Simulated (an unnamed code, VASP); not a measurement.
# Two plane-wave programs on NbBiF

File INCAR:

```
PREC = Accurate ; ENCUT = 600
EDIFF = 1E-7 ; ISMEAR = 0
SIGMA = 0.1 ; LREAL = False
LASPH = True ; NELM = 100
ALGO = Normal ; ISIF = 3
LWAVE = False ; LCHARG = False
GGA = PE ; IBRION = 2
NSW = 100 ; EDIFFG = -0.01
```

Contents of KPOINTS:

```
Automatic mesh
0
Gamma
  12 12 12
```

The input POSCAR:

```
NbBiF
1.0
    4.2032678700      0.0000000000      0.0000000000
   -2.1016339300      3.6401367500      0.0000000000
    0.0000000000      0.0000000000      4.1747020900
Nb Bi F
1 1 1
Direct
    0.0000000000      0.0000000000      0.0000000000
    0.6666666700      0.3333333300      0.5000000000
    0.3333333300      0.6666666700      0.5000000000
```

Input for the unnamed code:

```yaml
crystal:
  lattice:
    - [4.20326787, 0.0, 0.0]
    - [-2.10163393, 3.64013675, 0.0]
    - [0.0, 0.0, 4.17470209]
  atoms:
    - { symbol: Nb, position: [0.0, 0.0, 0.0] }
    - { symbol: Bi, position: [0.66666667, 0.33333333, 0.5] }
    - { symbol: F, position: [0.33333333, 0.66666667, 0.5] }
basis:
  ecutwfc: 420
kpoints:
  mp_grid: { grid: [12, 12, 12] }
hamiltonian:
  xc: pbe
scf:
  occupations: { method: gaussian, width: 0.1 }
output:
  forces: true
  stress: true
  eigenvalues: true
  write_density: true
  write_potential: true
  elf: true
  volumetric_format: npy
relax:
  adjacent_minimum: "off"
  f_tol: 0.01
  max_steps: 80
  cell: { stress_tol: 0.05 }
```

Change from the starting cell: species swapped into the SmAlGa type (P-6m2, No. 187).

Alike in both runs: task relaxation of cell and atoms; functional PBE; k mesh 12 × 12 × 12; occupations gaussian, width 0.1 eV; no spin polarisation.

|  | VASP | unnamed code |
| --- | --- | --- |
| version | VASP 6.6.1 | unnamed code |
| potentials or method | VASP PAW PBE potentials, release 64 (Nb_sv, Bi_d, F) | scalar-relativistic, plane waves, PAW |
| plane-wave cutoff (eV) | 600 | 420 |
| valence electrons in the cell | 35 | 35 |

The unnamed code gave:

| Quantity | Value |
| --- | --- |
| gap on the k mesh at the Fermi level, each at its own relaxed structure (eV) | none |
| relaxed volume (Å³/atom) | 19.12 |
| relaxed length of the cell vector where the two differ most in proportion (Å) | 4.683 |

Task: What did VASP give for the same quantities?

Result: gap on the k mesh at the Fermi level, each at its own relaxed structure (eV): none; relaxed volume (Å³/atom): 19.09; relaxed length of the cell vector where the two differ most in proportion (Å): 4.679.

A gap of «none» marks a metal or a gap that the smearing closes.

Spin-orbit coupling is off throughout.

Time and hardware:

- unnamed code: 5.1 min of wall time on 1 thread of an Arm Neoverse V1, started by `dft run input.yaml --threads 1 --pin off --max-ram 2048MiB --backend cpu --events-out ev --progress --plain --runs-dir out`.

Each time is that of a single run on a shared host, so it is rough. The unnamed code's time covers its whole relaxation, of 13 steps. The unnamed code was a development build.
